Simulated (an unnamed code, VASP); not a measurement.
## One calculation of Sn3GeP, two programs

```xyz
5
Lattice="5.0932 0.0000 0.0000 0.0000 5.0932 0.0000 0.0000 0.0000 5.0932" Properties=species:S:1:pos:R:3 pbc="T T T"
Sn    0.0000    2.5466    2.5466
Sn    2.5466    0.0000    2.5466
Sn    2.5466    2.5466    0.0000
Ge    2.5466    2.5466    2.5466
P     0.0000    0.0000    0.0000
```

Alike in both runs: task relaxation of cell and atoms; functional PBE; k mesh 3 × 3 × 3; occupations gaussian, width 0.2 eV; no spin polarisation.

|  | VASP | unnamed code |
| --- | --- | --- |
| version | VASP 6.6.1 | unnamed code |
| potentials or method | VASP PAW PBE potentials, release 64 (Sn_d, Ge_d, P), cutoff 600 eV | scalar-relativistic, plane waves, PAW |
| valence electrons in the cell | 61 | 61 |

```csv
,VASP,unnamed code,unnamed code less VASP
"gap on the k mesh at the Fermi level, each at its own relaxed structure (eV)",none,none,-
relaxed volume (Å³/atom),31.06,30.40,-0.655
relaxed length of the cell vector where the two differ most in proportion (Å),5.375,5.337,-0.0381
```

A gap of «none» marks a metal or a gap that the smearing closes.

The k mesh is coarse, so the values compare programs but aren't converged. Noted on VASP's run: the volume moved by over 15 %.

How long it took:

|  | VASP | unnamed code |
| --- | --- | --- |
| wall time | not given | 3.9 s |
| run on | 1 core | 1 thread |
| processor | Intel Xeon Platinum 8259CL (Skylake/Cascade Lake) | Intel Xeon 6975P-C (Granite Rapids) |
| launch command | `mpirun -np 1 vasp_std > vasp.out` | `dft run input.yaml --threads 1 --pin off --max-ram 2560MiB --backend cpu --events-out ev --progress --plain --runs-dir out` |

Each time is that of a single run on a host shared with other jobs, which can slow it. The unnamed code's time covers its whole relaxation, of 3 steps. The unnamed code was a development build.
